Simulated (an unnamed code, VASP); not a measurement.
**Two plane-wave programs on P**

File INCAR:

```
PREC = Accurate ; ENCUT = 520
EDIFF = 1E-6 ; ISMEAR = 0
SIGMA = 0.1 ; LREAL = F
LASPH = T ; NELM = 80
ALGO = Normal ; ISIF = 2
LWAVE = F ; LCHARG = F
GGA = PE ; NBANDS = 24
```

Contents of KPOINTS:

```
Automatic mesh
0
Gamma
  6 6 2
```

The input POSCAR:

```
P
1.0
    3.4217912600      0.0000000000      0.0000000000
    0.0000000000      3.4217912600      0.0000000000
    0.0000000000      0.0000000000      8.6579018900
P
6
Direct
    0.0000000000      0.5000000000      0.3813569400
    0.5000000000      0.0000000000      0.1186430600
    0.0000000000      0.5000000000      0.6186430600
    0.5000000000      0.0000000000      0.8813569400
    0.0000000000      0.0000000000      0.7500000000
    0.0000000000      0.0000000000      0.2500000000
```

Input for the unnamed code:

```yaml
crystal:
  lattice:
    - [3.42179126, 0.0, 0.0]
    - [0.0, 3.42179126, 0.0]
    - [0.0, 0.0, 8.65790189]
  atoms:
    - { symbol: P, position: [0.0, 0.5, 0.38135694] }
    - { symbol: P, position: [0.5, 0.0, 0.11864306] }
    - { symbol: P, position: [0.0, 0.5, 0.61864306] }
    - { symbol: P, position: [0.5, 0.0, 0.88135694] }
    - { symbol: P, position: [0.0, 0.0, 0.75] }
    - { symbol: P, position: [0.0, 0.0, 0.25] }
basis:
  ecutwfc: 420
kpoints:
  mp_grid: { grid: [6, 6, 2] }
hamiltonian:
  xc: pbe
scf:
  occupations: { method: gaussian, width: 0.1 }
  lower_state_search: "off"
output:
  forces: true
  stress: true
  eigenvalues: true
```

Alike in both runs: task single point; functional PBE; k mesh 6 × 6 × 2; occupations gaussian, width 0.1 eV; no spin polarisation.

|  | VASP | unnamed code |
| --- | --- | --- |
| version | VASP 6.6.1 | unnamed code |
| potentials or method | VASP PAW PBE potentials, release 64 (P) | scalar-relativistic, plane waves, PAW |
| plane-wave cutoff (eV) | 520 | 420 |
| valence electrons in the cell | 30 | 30 |

|  | VASP | unnamed code | unnamed code less VASP |
| --- | --- | --- | --- |
| gap on the k mesh at the Fermi level (eV) | none | none | - |
| pressure (GPa) | 24.5 | 25.1 | +0.59 |
| traceless stress, the component that is largest in VASP (GPa) | 7.84 | 8.03 | +0.184 |
| rms of the force components (eV/Å) | 0.385 | 0.389 | +0.0037 |

Atom by atom the forces differ by 0.004 eV/Å (rms over components). A gap of «none» marks a metal or a gap that the smearing closes.

The k mesh is coarse, so the values compare programs but aren't converged.

How long it took:

|  | unnamed code | VASP |
| --- | --- | --- |
| wall time | 3.5 s | not given |
| run on | 1 thread | 1 core |
| processor | Arm Neoverse V1 | virtual AMD Turin |
| launch command | `dft run input.yaml --threads 1 --pin off --max-ram 2560MiB --backend cpu --events-out ev --progress --plain --runs-dir out` | `mpirun -np 1 vasp_std > vasp.out` |

Each run was timed once on a host shared with other jobs, which can slow it. A time includes anything else that the run computed. The unnamed code was a development build.
